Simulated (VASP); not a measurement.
# BeH2 (P6/mmm) in VASP: further runs, part 2 of 2

VASP 6.6.1.

**3. Single point, PBE**

File INCAR:

```
PREC = Accurate ; ENCUT = 600
EDIFF = 1E-6 ; ISMEAR = 0
SIGMA = 0.15 ; LREAL = F
LASPH = T ; NELM = 120
ALGO = Normal ; ISIF = 2
LWAVE = F ; LCHARG = F
GGA = PE ; NBANDS = 9
GGA_COMPAT = F
```

File KPOINTS:

```
Automatic mesh
0
Gamma
  5 5 5
```

File POSCAR:

```
BeH2
1.0
    2.6018592626      0.0000000025      0.0000000000
   -1.3009296335      2.2532762172      0.0000000000
    0.0000000000      0.0000000000      2.4609230605
Be H
1 2
Direct
    0.0000000000      0.0000000000      0.0000000000
    0.3333333333      0.6666666667      0.5000000000
    0.6666666667      0.3333333333      0.5000000000
```

Potentials or basis: VASP PAW PBE potentials, release 64 (Be, H).

Launch:

```bash
$ cat potpaw_PBE.64/Be/POTCAR potpaw_PBE.64/H/POTCAR > POTCAR
$ mpirun -np 1 vasp_std > vasp.out
```

OUTCAR:

```text
PREC = Accurate
   ENCUT = 600
   EDIFF = 1E-6
   ISMEAR = 0
   LREAL = F
   LASPH = T
   NELM = 120
   ISIF = 2
   GGA = PE

 ion  position               nearest neighbor table
   1  0.000  0.000  0.000-
   2  0.333  0.667  0.500-
   3  0.667  0.333  0.500-

  LATTYP: Found a hexagonal cell.
 ALAT       =     2.6018592626
 C/A-ratio  =     0.9458325037

  Lattice vectors:

 A1 = (   2.6018592626,   0.0000000025,   0.0000000000)
 A2 = (  -1.3009296335,   2.2532762172,   0.0000000000)
 A3 = (   0.0000000000,   0.0000000000,   2.4609230605)

Analysis of symmetry for initial positions (statically):
=====================================================================
 Subroutine PRICEL returns:
 Original cell was already a primitive cell.

 Routine SETGRP: Setting up the symmetry group for a
 hexagonal supercell.

 Subroutine GETGRP returns: Found 24 space group operations
 (whereof 24 operations were pure point group operations)
 out of a pool of 24 trial point group operations.

The static configuration has the point symmetry D_6h.

Analysis of symmetry for dynamics (positions and initial velocities):
=====================================================================
 Subroutine PRICEL returns:
 Original cell was already a primitive cell.

 Routine SETGRP: Setting up the symmetry group for a
 hexagonal supercell.

 Subroutine GETGRP returns: Found 24 space group operations
 (whereof 24 operations were pure point group operations)
 out of a pool of 24 trial point group operations.

The dynamic configuration has the point symmetry D_6h.

 Subroutine INISYM returns: Found 24 space group operations
 (whereof 24 operations are pure point group operations),
 and found     1 'primitive' translations

----------------------------------------------------------------------------------------

                                     Primitive cell

  volume of cell :      14.4277

  direct lattice vectors                    reciprocal lattice vectors
     2.601859263  0.000000003  0.000000000     0.384340542  0.221899116  0.000000000
    -1.300929634  2.253276217  0.000000000    -0.000000000  0.443798231  0.000000000
     0.000000000  0.000000000  2.460923060     0.000000000  0.000000000  0.406351591

  length of vectors
     2.601859263  2.601859263  2.460923060     0.443798231  0.443798231  0.406351591

  position of ions in fractional coordinates (direct lattice)
     0.000000000  0.000000000  0.000000000
     0.333333333  0.666666667  0.500000000
     0.666666667  0.333333333  0.500000000

  ion indices of the primitive-cell ions
   primitive index   ion index
                 1           1
                 2           2
                 3           3

----------------------------------------------------------------------------------------

 KPOINTS: Automatic mesh

Automatic generation of k-mesh.
 Grid dimensions read from file:
 generate k-points for:    5    5    5

 Generating k-lattice:

[... 25 lines left out ...]
  0.400000  0.000000  0.200000     12.000000
  0.200000  0.200000  0.200000     12.000000
  0.400000  0.200000  0.200000     12.000000
  0.000000  0.000000  0.400000      2.000000
  0.200000  0.000000  0.400000     12.000000
  0.400000  0.000000  0.400000     12.000000
  0.200000  0.200000  0.400000     12.000000
  0.400000  0.200000  0.400000     12.000000
   k-points           NKPTS =     15   k-points in BZ     NKDIM =     15   number of bands    NBANDS=      9
   number of dos      NEDOS =    301   number of ions     NIONS =      3
   total plane-waves  NPLWV =  11520
   dimension x,y,z NGX =    24 NGY =   24 NGZ =   20
   dimension x,y,z NGXF=    48 NGYF=   48 NGZF=   40
   ions per type =               1   2
   NGX,Y,Z   is equivalent  to a cutoff of  15.33, 15.33, 13.51 a.u.
   NGXF,Y,Z  is equivalent  to a cutoff of  30.67, 30.67, 27.02 a.u.
 SYSTEM =  unknown system
   PREC   = accura    normal or accurate (medium, high low for compatibility)
   ISTART =      0    job   : 0-new  1-cont  2-samecut
   ICHARG =      2    charge: 1-file 2-atom 10-const
   ISPIN  =      1    spin polarized calculation?
   LNONCOLLINEAR =      F non collinear calculations
   LSORBIT =      F    spin-orbit coupling
   LASPH  =      T    aspherical Exc in radial PAW
   ENCUT  =  600.0 eV  44.10 Ry    6.64 a.u.   5.20  5.20  4.92*2*pi/ulx,y,z
   NELM   =    120;   NELMIN=  2; NELMDL= -5     # of ELM steps
   EDIFF  = 0.1E-05   stopping-criterion for ELM
   LREAL  =      F    real-space projection
   EDIFFG = 0.1E-04   stopping-criterion for IOM
   NSW    =      0    number of steps for IOM
   IBRION =     -1    ionic relax: 0-MD 1-quasi-New 2-CG
   NFREE  =      0    steps in history (QN), initial steepest desc. (CG)
   ISIF   =      2    stress and relaxation
   ISYM   =      2    0-nonsym 1-usesym 2-fastsym
   POTIM  = 0.5000    time-step for ionic-motion
   TEBEG  =    0.0;   TEEND  =   0.0 temperature during run
   PSTRESS=    0.0 pullay stress
   NELECT =       4.0000    total number of electrons
   NUPDOWN=      -1.0000    fix difference up-down
   EMIN   =  10.00;   EMAX   =-10.00  energy-range for DOS
   EFERMI =   0.00;   METHOD = LEGACY
   ISMEAR =     0;   SIGMA  =   0.15  broadening in eV -4-tet -1-fermi 0-gaus
   EFERMI_NEDOS =   21; number of points for ismear=-14 and -15
   IALGO  =     38    algorithm
   IMIX   =      4    mixing-type and parameters
     AMIX     =   0.40;   BMIX     =  1.00
     AMIX_MAG =   1.60;   BMIX_MAG =  1.00
  volume/ion in A,a.u.               =       4.81        32.45
  Fermi-wavevector in a.u.,A,eV,Ry     =   1.067487  2.017259 15.504237  1.139529
  Thomas-Fermi vector in A             =   2.203105
   LORBIT       =      0    0 simple, 1 ext, 2 COOP (PROOUT), +10 PAW based schemes
   GGA     = PE    functional components
   LHFCALC =     F    Hartree Fock is set to
   AEXX    =    0.0000 exact exchange contribution
   IVDW    =     0    specifies the selected vdW correction
   LEPSILON=     F    determine dielectric tensor
   LRPA    =     F    only Hartree local field effects (RPA)
 non-spin polarized calculation
 Gauss-broadening in eV      SIGMA  =   0.15
  energy-cutoff  :      600.00
  volume of cell :       14.43
 maximum number of plane-waves:       487
 NGX is ok and might be reduce to    24
   NGX = 11   NGY = 11   NGZ =  9

 number of electron       4.0000000 magnetization

 Free energy of the ion-electron system (eV)
  ---------------------------------------------------
  ext. energy  EPLUGINS =         0.00000000
  ---------------------------------------------------
  free energy    TOTEN  =        -8.07723900 eV

  energy without entropy =       -8.07074551  energy(sigma->0) =       -8.07399225

 E-fermi :   6.1298     XC(G=0): -10.6163

 val. band max:        5.7717959758   @ k =   0.4000   0.2000   0.0000
 cond. band min:       6.2013046461   @ k =   0.4000   0.2000   0.2000
 fundamental gap:      0.4295086704
 Fermi energy:         6.1297965509

 k-point     1 :       0.0000    0.0000    0.0000
  band No.  band energies     occupation
      1      -8.8604      2.00000
      2      13.0322      0.00000
      3      13.3923      0.00000
      4      15.2886      0.00000
      5      15.6188      0.00000
      6      15.6188      0.00000
      7      21.6607      0.00000
      8      21.6607      0.00000
      9      22.3719      0.00000
[... 157 lines left out ...]
 k-point    15 :       0.4000    0.2000    0.4000
  band No.  band energies     occupation
      1       0.3095      2.00000
      2       2.1399      2.00000
      3       6.5278      0.00017
      4       7.2798      0.00000
      5       9.5298      0.00000
      6      13.8083      0.00000
      7      25.3024      0.00000
      8      29.0185      0.00000
      9      33.2373      0.00000

------------------------ aborting loop because EDIFF is reached ----------------------------------------

  FORCE on cell =-STRESS in cart. coord.  units (eV):
  Direction    XX          YY          ZZ          XY          YZ          ZX
  --------------------------------------------------------------------------------------
  -------------------------------------------------------------------------------------
  Total       -0.0178762     -0.0178762     -0.0428917      0.0000000      0.0000000      0.0000000
  in kB       -1.9851303     -1.9851303     -4.7630743      0.0000000      0.0000000      0.0000000
  external PRESSURE =      -2.9111116 kB  Pullay stress =       0.0000000 kB

 VOLUME and BASIS-vectors are now :
 -----------------------------------------------------------------------------
  energy-cutoff  :      600.00
  volume of cell :       14.43
      direct lattice vectors                 reciprocal lattice vectors
     2.601859263  0.000000003  0.000000000     0.384340542  0.221899116  0.000000000
    -1.300929634  2.253276217  0.000000000    -0.000000000  0.443798231  0.000000000
     0.000000000  0.000000000  2.460923060     0.000000000  0.000000000  0.406351591

 POSITION                                       TOTAL-FORCE (eV/Angst)
 -----------------------------------------------------------------------------------
      0.00000      0.00000      0.00000         0.000000     -0.000000      0.000000
     -0.00000      1.50218      1.23046        -0.000000     -0.000000      0.000000
      1.30093      0.75109      1.23046         0.000000      0.000000     -0.000000
 -----------------------------------------------------------------------------------
    total drift:                                0.000000     -0.000000     -0.000000

  FREE ENERGIE OF THE ION-ELECTRON SYSTEM (eV)
  ---------------------------------------------------
  free  energy   TOTEN  =        -8.0772390026 eV

  energy  without entropy=       -8.0707455051  energy(sigma->0) =       -8.07399225
```

stdout:

```text
POSCAR found type information on POSCAR BeH
 POSCAR found :  2 types and       3 ions
 scaLAPACK will be used
 LDA part: xc-table for (Slater+PW92), standard interpolation
 POSCAR, INCAR and KPOINTS ok, starting setup
 FFT: planning ... GRIDC
 FFT: planning ... GRID_SOFT
 FFT: planning ... GRID
 WAVECAR not read
 entering main loop
```

Run time: 3.8 s. Hardware: 1 thread of Intel Xeon 8259CL, shared host; peak memory 0.12 GiB.

Results:

- Free energy: -8.0772 eV
- Pressure: -0.3 GPa
- Band gap on the k mesh: zero (band 2 reaches 13.03 eV, above the bottom of band 3 at 5.07 eV)

Stress tensor (GPa, compression positive):
```
-0.20  0.00  0.00
 0.00 -0.20  0.00
 0.00  0.00 -0.48
```

Caveat: the k points lie up to 0.56 Å⁻¹ apart.
